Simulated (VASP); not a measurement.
Here is a VASP 6.6.1 calculation.

Contents of INCAR:

```
SYSTEM = AlN
PREC     = Accurate       ! precision mode
ENCUT    = 600            ! plane-wave cutoff, eV
EDIFF    = 1E-8           ! SCF threshold, eV
ISMEAR   = 0              ! smearing method
SIGMA    = 0.01           ! smearing width, eV
LREAL    = .False.        ! projectors in reciprocal space
LASPH    = .True.         ! aspherical terms in the spheres
NELM     = 80             ! most SCF steps
ALGO     = Normal         ! electronic algorithm
ISIF     = 3              ! what is computed and relaxed
LWAVE    = .False.        ! write WAVECAR
LCHARG   = .True.         ! write CHGCAR
GGA      = PS             ! functional
IBRION   = 6              ! ionic algorithm
NFREE    = 2            
POTIM    = 0.015          ! step
NSW      = 1              ! ionic steps
```

The input KPOINTS:

```
regular mesh
0
Gamma
  8 8 6
  0 0 0
```

The input POSCAR:

```
AlN
1.0
    3.0824771266      0.0000000000      0.0000000000
   -1.5412385633      2.6695034982      0.0000000000
    0.0000000000      0.0000000000      4.9210768564
Al N
2 2
Direct
    0.3333333333      0.6666666667     -0.0013567581
    0.6666666667      0.3333333333      0.4986432419
    0.3333333333      0.6666666667      0.3813567581
    0.6666666667      0.3333333333      0.8813567581
```

Potentials or basis: VASP PAW PBE potentials, release 64 (Al, N).

The run is started by

```sh
$ cat potpaw_PBE.64/Al/POTCAR potpaw_PBE.64/N/POTCAR > POTCAR
$ mpirun -np 1 vasp_std > vasp.out
```

(1) Estimate the Voigt bulk modulus.

(2) What does it give for the highest phonon frequency at Γ, LO-TO splitting left out?

Answers

(1) 229 GPa.

(2) 742 cm⁻¹.

Pressure term: the cell is under a pressure of 6.9 GPa, the mean of the first three numbers on OUTCAR's first "in kB" line. By convention, VASP's IBRION = 6 tables give the curvature of the energy in logarithmic strain, while the moduli and stability follow from the slopes of stress against strain. In a stressed cell the two differ by the pressure in the nine constants of the upper-left block (C11, C12, …, C33). So 6.9 GPa was added to those nine, and the others, such as C44, are unchanged. That makes C11 409 GPa in place of 402, and the Voigt bulk modulus 229 GPa in place of 222.

Caveat: the cell is under stress, which shifts elastic constants; the PAW data sets were made with another functional, which shifts forces and pressure a little.

Time and hardware: the PBEsol elastic-constant run behind this (4 atoms in its input) took 16 min of wall time on one MPI rank of virtual AMD Turin. The host was shared with other jobs, which can slow a run.
